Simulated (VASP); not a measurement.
Write the native input for VASP 6.6.1 that does the following.

* Task: relaxation of shape and atoms at fixed volume
* Functional: PBEsol
* Potentials or basis: VASP PAW PBE potentials, release 64 (Si, W_sv)
* Cutoff: 600 eV
* k mesh: 18 × 18 × 18
* Occupations: gaussian, width 0.1 eV
* Spin: no spin polarisation
* Dipole correction: no
* Further INCAR settings: ALGO = Normal; EDIFF = 1e-06; IBRION = 2; EDIFFG = -0.01; NSW = 50; ISIF = 4

The structure of Si2W lies in POSCAR:

```
Si2W
1.0
   -1.5673577182      1.5673577182      3.8342379161
    1.5673577182     -1.5673577182      3.8342379161
    1.5673577182      1.5673577182     -3.8342379161
Si W
2 1
Direct
    0.3340895993      0.3340895993      0.0000000000
    0.6659104007      0.6659104007      0.0000000000
    0.0000000000      0.0000000000      0.0000000000
```

These files were run (other wordings do the same):

INCAR

```
PREC     = Accurate       # precision mode
ENCUT    = 600            # plane-wave cutoff, eV
EDIFF    = 1E-6           # SCF threshold, eV
ISMEAR   = 0              # smearing method
SIGMA    = 0.1            # smearing width, eV
LREAL    = F              # projectors in reciprocal space
LASPH    = T              # aspherical terms in the spheres
NELM     = 80             # most SCF steps
ALGO     = Normal         # electronic algorithm
ISIF     = 4              # what is computed and relaxed
LWAVE    = F              # write WAVECAR
LCHARG   = F              # write CHGCAR
GGA      = PS             # functional
IBRION   = 2              # ionic algorithm
NSW      = 50             # ionic steps
EDIFFG   = -0.01          # ionic threshold
```

KPOINTS

```
Automatic mesh
0
Gamma
  18 18 18
```

Potentials or basis: VASP PAW PBE potentials, release 64 (Si, W_sv).

Run with:

```sh
$ cat potpaw_PBE.64/Si/POTCAR potpaw_PBE.64/W_sv/POTCAR > POTCAR
$ mpirun -np 1 vasp_std > vasp.out
```

Results of the run:

- Energy gained by relaxing: 0.2 meV/atom
- Ionic steps: 4
- Pressure after relaxing: 16.9 GPa
- Largest force after relaxing: 0.009 eV/Å
- Band gap on the k mesh: zero (bands 11 and 12 overlap by 1.47 eV)

Caveat: the PAW data sets were made with another functional, which shifts forces and pressure a little; spin-orbit coupling is left out, which moves the levels of the heavy elements.

Run time: 4.9 min on 1 thread of Intel(R) Xeon(R) 6975P-C (Granite Rapids), with other jobs on the host, peak memory 0.48 GiB.
